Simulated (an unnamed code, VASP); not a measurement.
**Sn: VASP beside the unnamed code**

```
Sn
1.0
     0.00000    3.39258    3.39258
     3.39258    0.00000    3.39258
     3.39258    3.39258    0.00000
Sn
2
Direct
  0.00000 0.00000 0.00000
  0.25000 0.25000 0.25000
```

Alike in both runs: task single point; functional PBE; k mesh 12 × 12 × 12; occupations gaussian, width 0.1 eV; no spin polarisation.

|  | VASP | unnamed code |
| --- | --- | --- |
| version | VASP 6.6.1 | unnamed code |
| potentials or method | VASP PAW PBE potentials, release 64 (Sn_d) | scalar-relativistic, plane waves, PAW |
| plane-wave cutoff (eV) | 520 | 420 |
| valence electrons in the cell | 28 | 28 |

```tsv
	VASP	unnamed code	unnamed code less VASP
gap on the k mesh at the Fermi level (eV)	none	none	-
pressure (GPa)	-1.8	-1.8	+0.04
```

A gap of «none» marks a metal or a gap that the smearing closes.

Cost of the runs:

|  | VASP | unnamed code |
| --- | --- | --- |
| wall time | not given | 8.3 s |
| run on | 1 core | 1 thread |
| processor | Intel Xeon 6975P-C (Granite Rapids) | Arm Neoverse V1 |
| launch command | `mpirun -np 1 vasp_std > vasp.out` | `dft run input.yaml --threads 1 --pin off --max-ram 2560MiB --backend cpu --events-out ev --progress --plain --runs-dir out` |

Each time is that of a single run on a host shared with other jobs, which can slow it. A run may also have computed things that aren't shown. The unnamed code was a development build.
